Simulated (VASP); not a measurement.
Set up this calculation in VASP 6.6.1, as the native input.

```yaml
Task: relaxation of cell and atoms
Functional: PBEsol
Potentials_or_basis: VASP PAW PBE potentials, release 64 (Ga_d, Sb)
Cutoff: 500 eV
k_mesh: 4 × 4 × 4
Occupations: gaussian, width 0.02 eV
Spin: no spin polarisation
Target_pressure: 20 GPa
Dipole_correction: no
Further_INCAR_settings: ALGO = Normal; EDIFF = 1e-07; IBRION = 2; EDIFFG = -0.03; NSW = 80; ISIF = 3
```

The structure of GaSb3 lies in POSCAR:

```
GaSb3
1.0
    4.7000000000      0.0000000000      0.0000000000
    0.0000000000      4.7000000000      0.0000000000
    0.0000000000      0.0000000000      4.7000000000
Ga Sb
1 3
Direct
    0.0000000000      0.0000000000      0.0000000000
    0.0000000000      0.5000000000      0.5000000000
    0.5000000000      0.0000000000      0.5000000000
    0.5000000000      0.5000000000      0.0000000000
```

These files were run (other wordings do the same):

INCAR

```
SYSTEM = GaSb3
PREC     = Accurate       ! precision mode
ENCUT    = 500            ! plane-wave cutoff, eV
EDIFF    = 1E-7           ! SCF threshold, eV
ISMEAR   = 0              ! smearing method
SIGMA    = 0.02           ! smearing width, eV
LREAL    = .FALSE.        ! projectors in reciprocal space
LASPH    = .TRUE.         ! aspherical terms in the spheres
NELM     = 120            ! most SCF steps
ALGO     = Normal         ! electronic algorithm
ISIF     = 3              ! what is computed and relaxed
LWAVE    = .FALSE.        ! write WAVECAR
LCHARG   = .FALSE.        ! write CHGCAR
GGA      = PS             ! functional
IBRION   = 2              ! ionic algorithm
NSW      = 80             ! ionic steps
EDIFFG   = -0.03          ! ionic threshold
PSTRESS  = 200.0        
GGA_COMPAT= .FALSE.      
NELMIN   = 4
```

KPOINTS

```
regular mesh
0
G
  4 4 4
  0 0 0
```

Potentials or basis: VASP PAW PBE potentials, release 64 (Ga_d, Sb).

Launch:

```sh
$ cat potpaw_PBE.64/Ga_d/POTCAR potpaw_PBE.64/Sb/POTCAR > POTCAR
$ mpirun -np 1 vasp_std > vasp.out
```

It gave:

```
Relaxed volume                                             : 20.27 Å³/atom
Relaxed cell                                               : a = 4.328 Å, b = 4.328 Å, c = 4.328 Å, α = 90.00°, β = 90.00°, γ = 90.00°
Space group after relaxing (to 0.1 Å)                      : Pm-3m (No. 221)
Energy change on relaxing (the run minimises the enthalpy) : +247.9 meV/atom
Ionic steps                                                : 5
Pressure after relaxing                                    : 19.9 GPa
Band gap on the k mesh                                     : zero (bands 14 and 15 overlap by 6.76 eV)
```

Caveat: the cell is relaxed towards a set pressure, so the run minimises the enthalpy, not the energy; the volume moved by over 15 % at a fixed basis, so the end points are rough; the PAW data sets were made with another functional, which shifts forces and pressure a little; spin-orbit coupling is left out, which moves the levels of the heavy elements.

Run time: 110 s on 1 thread of Intel Xeon 8481C, with other jobs on the host, peak memory 0.22 GiB.
